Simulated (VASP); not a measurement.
BeAl: single point with PBE

The system is BeAl.

```
Al Be
1.0
    -2.72963    0.04618    2.86384
    -0.03023    2.70196    2.87979
    -2.67584    2.63221    0.09998
Al Be
1 1
Direct
  0.47648 0.82439 0.94918
  0.66172 0.00723 0.38709
```

```
Program                : VASP 6.6.1
Task                   : single point
Functional             : PBE
Potentials or basis    : VASP PAW PBE potentials, release 64 (Al, Be)
Cutoff                 : 600 eV
k mesh                 : 3 × 3 × 3
Occupations            : fermi-dirac, width 0.15 eV
Spin                   : no spin polarisation
Dipole correction      : no
Further INCAR settings : ALGO = Normal; EDIFF = 1e-06; NBANDS = 10
```

```yaml
Pressure: 14.3 GPa
Largest_force: 9.926 eV/Å
```

Forces in eV/Å, atoms in the order of the input:
```
Al  -5.763  5.627 -5.802
Be   5.763 -5.627  5.802
```

Stress tensor (GPa, compression positive):
```
 14.41 -22.44  21.76
-22.44  13.50 -21.83
 21.76 -21.83  15.02
```

Levels at points of the mesh, in eV from the Fermi level:
```tsv
k point	band 1	band 2	band 3	band 4	band 5
(0.00, 0.00, 0.00)	-8.15	1.41	2.90	3.11	4.79
```

Run time: 3.3 s on 1 thread of Intel(R) Xeon(R) 6975P-C (Granite Rapids), with other jobs on the host, peak memory 0.16 GiB.

Caveat: the k points lie up to 0.69 Å⁻¹ apart; forces of over 1 eV/Å act on the atoms, so gaps and moduli don't describe the material at rest.
